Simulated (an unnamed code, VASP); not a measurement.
Two plane-wave programs on Lu

```xyz
1
Lattice="3.2060 0.0000 0.0000 0.0000 3.2060 0.0000 0.0000 0.0000 3.2060" Properties=species:S:1:pos:R:3 pbc="T T T"
Lu    0.0000    0.0000    0.0000
```

Alike in both runs: functional PBE; k mesh 18 × 18 × 18; occupations gaussian, width 0.1 eV; no spin polarisation.

The unnamed code relaxed the structure, and its values are those at the end. VASP's run is a single point on that final structure, the one shown.

```csv
,VASP,unnamed code
version,VASP 6.6.1,unnamed code
potentials or method,"VASP PAW PBE potentials, release 64 (Lu)","scalar-relativistic, plane waves, PAW"
plane-wave cutoff (eV),520,420
valence electrons in the cell,25,25
```

The unnamed code gave:

```
gap on the k mesh at the Fermi level (eV) : none
pressure (GPa)                            : 0.0
```

Task: What did VASP give for the same quantities?

Result: gap on the k mesh at the Fermi level (eV): none; pressure (GPa): 0.3.

A gap of «none» marks a metal or a gap that the smearing closes. With one functional, cell and mesh, what is left measures potentials, basis and numerics.

Neither program's run includes spin-orbit coupling.

Time and hardware:

- unnamed code: 32 s of wall time on 1 thread of an Intel Xeon at 2.7 GHz, started by `dft run input.yaml --threads 1 --pin off --max-ram 2560MiB --backend cpu --events-out ev --progress --plain --runs-dir out`.

Each run was timed once on a host shared with other jobs, which can slow it. The unnamed code's time covers its whole relaxation, of 4 steps. The unnamed code was a development build.
